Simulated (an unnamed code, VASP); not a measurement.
## One calculation of SiC5, two programs

The input INCAR:

```
SYSTEM = SiC5
ALGO = Normal
EDIFF = 1E-7
EDIFFG = -0.04
ENCUT = 1300
GGA = PE
GGA_COMPAT = .False.
IBRION = 2
ISIF = 3
ISMEAR = 0
LASPH = .True.
LCHARG = .False.
LREAL = .False.
LWAVE = .False.
NELM = 120
NELMIN = 4
NSW = 90
PREC = Accurate
SIGMA = 0.1
```

File KPOINTS:

```
k-points
0
Gamma
  6 6 2
  0 0 0
```

POSCAR

```
SiC5
1.0
    2.5326316200      0.0000000000      0.0000000000
   -1.2663158100      2.1933233200      0.0000000000
    0.0000000000      0.0000000000     14.2697299200
Si C
1 5
Direct
    0.0000000000      0.0000000000      0.5000000000
    0.0000000000      0.0000000000      0.8333333300
    0.0000000000      0.0000000000      0.0000000000
    0.0000000000      0.0000000000      0.1666666700
    0.0000000000      0.0000000000      0.3333333300
    0.0000000000      0.0000000000      0.6666666700
```

Input for the unnamed code:

```yaml
crystal:
  lattice:
    - [2.53263162, 0.0, 0.0]
    - [-1.26631581, 2.19332332, 0.0]
    - [0.0, 0.0, 14.26972992]
  atoms:
    - { symbol: Si, position: [0.0, 0.0, 0.5] }
    - { symbol: C, position: [0.0, 0.0, 0.83333333] }
    - { symbol: C, position: [0.0, 0.0, 0.0] }
    - { symbol: C, position: [0.0, 0.0, 0.16666667] }
    - { symbol: C, position: [0.0, 0.0, 0.33333333] }
    - { symbol: C, position: [0.0, 0.0, 0.66666667] }
basis:
  ecutwfc: 420
kpoints:
  mp_grid: { grid: [6, 6, 2] }
hamiltonian:
  xc: pbe
scf:
  occupations: { method: gaussian, width: 0.1 }
  lower_state_search: "off"
output:
  forces: true
  stress: true
  eigenvalues: true
relax:
  adjacent_minimum: "off"
  f_tol: 0.04
  max_steps: 70
  cell: { stress_tol: 0.4 }
```

Alike in both runs: task relaxation of cell and atoms; functional PBE; k mesh 6 × 6 × 2; occupations gaussian, width 0.1 eV; no spin polarisation.

```csv
,VASP,unnamed code
version,VASP 6.6.1,unnamed code
potentials or method,"VASP PAW PBE potentials, release 64 (Si, C_h)","scalar-relativistic, plane waves, PAW"
plane-wave cutoff (eV),1300,420
valence electrons in the cell,24,24
```

The unnamed code gave:

```
gap on the k mesh at the Fermi level, each at its own relaxed structure (eV)  : none
relaxed volume (Å³/atom)                                                      : 13.02
relaxed length of the cell vector where the two differ most in proportion (Å) : 3.247
```

Q: Which values does VASP return?

A: gap on the k mesh at the Fermi level, each at its own relaxed structure (eV): none; relaxed volume (Å³/atom): 11.21; relaxed length of the cell vector where the two differ most in proportion (Å): 2.977.

A gap of «none» marks a metal or a gap that the smearing closes. One of these differences is far larger than is usual between the two programs; its cause wasn't traced.

The k mesh is coarse, so the values compare programs but aren't converged. Noted on VASP's run: the volume moved by over 15 %.

Run times:

|  | unnamed code | VASP |
| --- | --- | --- |
| wall time | 107 s | not given |
| run on | 1 thread | 1 core |
| processor | Intel Xeon at 2.5 GHz (Skylake/Cascade Lake) | Intel Xeon Platinum 8488C (Sapphire Rapids) |
| launch command | `dft run input.yaml --threads 1 --pin off --max-ram 2560MiB --backend cpu --events-out ev --progress --plain --runs-dir out` | `mpirun -np 1 vasp_std > vasp.out` |

Each time is that of a single run on a shared host, so it is rough. The unnamed code's time covers its whole relaxation, of 29 steps. The unnamed code was a development build. These times show the scale of the cost.
